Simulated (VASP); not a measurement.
Wanted: the native input for a VASP 6.6.1 run.

```
Task                   : single point
Functional             : PBE
Potentials or basis    : VASP PAW PBE potentials, release 64 (Ti_sv, Be)
Cutoff                 : 600 eV
k mesh                 : 6 × 6 × 6
Occupations            : gaussian, width 0.1 eV
Spin                   : no spin polarisation
Dipole correction      : no
Further INCAR settings : ALGO = Normal; EDIFF = 1e-06; NBANDS = 20
```

The structure of Ti2Be lies in POSCAR:

```
Ti2Be
1.0
    1.5358923045      0.8867478355      4.6387876607
   -1.5358923045      0.8867478355      4.6387876607
    0.0000000000     -1.7734956709      4.6387876607
Ti Be
2 1
Direct
    0.7500000000      0.7500000000      0.7500000000
    0.2500000000      0.2500000000      0.2500000000
    0.0000000000      0.0000000000      0.0000000000
```

These files were run (other wordings do the same):

INCAR

```
PREC = Accurate
ENCUT = 600
EDIFF = 1E-6
ISMEAR = 0
SIGMA = 0.1
LREAL = False
LASPH = True
NELM = 120
ALGO = Normal
ISIF = 2
LWAVE = False
LCHARG = True
GGA = PE
LELF = True
LVHAR = True
NBANDS = 20
GGA_COMPAT = False
```

KPOINTS

```
Automatic mesh
0
Gamma
  6 6 6
```

Potentials or basis: VASP PAW PBE potentials, release 64 (Ti_sv, Be).

The run is started by

```bash
$ cat potpaw_PBE.64/Ti_sv/POTCAR potpaw_PBE.64/Be/POTCAR > POTCAR
$ mpirun -np 1 vasp_std > vasp.out
```

It gave:

```json
{
  "Pressure": "39.1 GPa",
  "Largest force": "4.324 eV/Å",
  "Band gap on the k mesh": "zero (bands 13 and 14 overlap by 0.86 eV)"
}
```

Caveat: the k points lie up to 0.40 Å⁻¹ apart, too coarse for converged energies and pressures of a metal; forces of over 1 eV/Å act on the atoms, so gaps and moduli don't describe the material at rest.

Wall time 100 s on 1 thread of AMD EPYC (Zen 3), on a shared host, peak memory 0.21 GiB.
